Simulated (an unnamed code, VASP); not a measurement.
# W16O: VASP beside the unnamed code

```
W O
1.0
     6.32000    0.00000    0.00000
     0.00000    6.32000    0.00000
     0.00000    0.00000    6.32000
W O
16 1
Cartesian
  0.0165 -0.0380 0.0063
  3.1349 -0.0380 0.0062
  0.0066 3.1600 0.0064
  0.0036 -0.0332 3.1663
  1.5757 1.5732 1.5754
  3.1449 3.1600 0.0064
  3.1480 -0.0334 3.1663
  4.7357 1.5045 1.4393
  0.1425 3.2287 3.1664
  1.5758 4.7714 1.5655
  1.5757 1.5732 4.7573
  3.0091 3.2285 3.1664
  4.7358 4.7667 1.5786
  4.7357 1.5049 4.8929
  1.5758 4.7713 4.7671
  4.7358 4.7666 4.7541
  4.7359 2.3663 3.1660
```

Alike in both runs: functional PBE; k mesh 3 × 3 × 3; occupations fermi-dirac, width 0.1 eV; no spin polarisation.

The unnamed code relaxed the structure, and its values are those at the end. VASP's run is a single point on that final structure, the one shown.

```csv
,VASP,unnamed code
version,VASP 6.6.1,unnamed code
potentials or method,"VASP PAW PBE potentials, release 64 (W_sv, O_h)","scalar-relativistic, plane waves, PAW"
plane-wave cutoff (eV),1000,420
valence electrons in the cell,230,230
```

|  | VASP | unnamed code | unnamed code less VASP |
| --- | --- | --- | --- |
| rms of the force components (eV/Å) | 0.038 | 0.005 | -0.0332 |

Spin-orbit coupling is off throughout.

Time and hardware:

- unnamed code: 72 s of wall time on 4 threads of an Arm Neoverse V2, started by `dft run input.yaml --threads 4 --pin off --max-ram 10240MiB --backend cpu --events-out ev --progress --plain --runs-dir out`.

Each time is that of a single run on a host shared with other jobs, which can slow it. The unnamed code's time covers its whole relaxation, of 6 steps. The unnamed code was a development build. These times show the scale of the cost.
